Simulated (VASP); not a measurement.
**WC: electric field gradients with PBEsol**

WC:

```
CELL_PARAMETERS angstrom
2.81349 0.00000 0.00000
-1.40674 2.43655 0.00000
0.00000 0.00000 2.82900
ATOMIC_POSITIONS crystal
W 0.00000 0.00000 0.00000
C 0.66667 0.33333 0.50000
```

This cell differs from its parent crystal: equal xx and yy strain of -3 %.

```
Program                : VASP 6.6.1
Task                   : electric field gradients
Functional             : PBEsol
Potentials or basis    : VASP PAW PBE potentials, release 64 (W_sv, C)
Cutoff                 : 520 eV
k mesh                 : 13 × 13 × 12
Occupations            : fermi-dirac, width 0.05 eV
Spin                   : no spin polarisation
Dipole correction      : no
Further INCAR settings : ALGO = Normal; EDIFF = 1e-08; NBANDS = 16
```

The pressure is 27.9 GPa and the band gap on the k mesh is zero (bands 9 and 10 overlap by 1.46 eV). The largest electric field gradient by atom is W -110.2; C +1.2 V/Å².

Stress tensor (GPa, compression positive):
```
34.98  0.00  0.00
 0.00 34.98  0.00
 0.00  0.00 13.70
```

Levels at points of the mesh, in eV from the Fermi level:
```tsv
k point	band 5	band 6	band 7	band 8	band 9	band 10	band 11	band 12	band 13	band 14
(0.00, 0.00, 0.00)	-14.98	-4.82	-3.44	-3.44	-0.20	3.46	3.46	5.87	5.87	7.11
(0.00, 0.00, 0.50)	-10.65	-9.19	-1.92	-1.92	-0.74	-0.74	3.36	4.84	4.84	10.28
```

Electric field gradients, principal values (V/Å²):
| atom | least | middle | greatest (by size) |
| --- | --- | --- | --- |
| 1 W | 55.096 | 55.097 | -110.193 |
| 2 C | -0.601 | -0.601 | 1.203 |

Run time: 33 s on 1 thread of Intel Xeon 8481C, on a shared host, peak memory 0.17 GiB.

Caveat: the cell differs from its parent crystal (equal xx and yy strain of -3 %); the stress differs along the axes, from 14 to 35 GPa; without QUAD_EFG the Cq values of the log hold for a quadrupole moment of 1 mb, not for the nuclei; the PAW data sets were made with another functional, which shifts forces and pressure a little; spin-orbit coupling is left out, which moves the levels of the heavy elements.
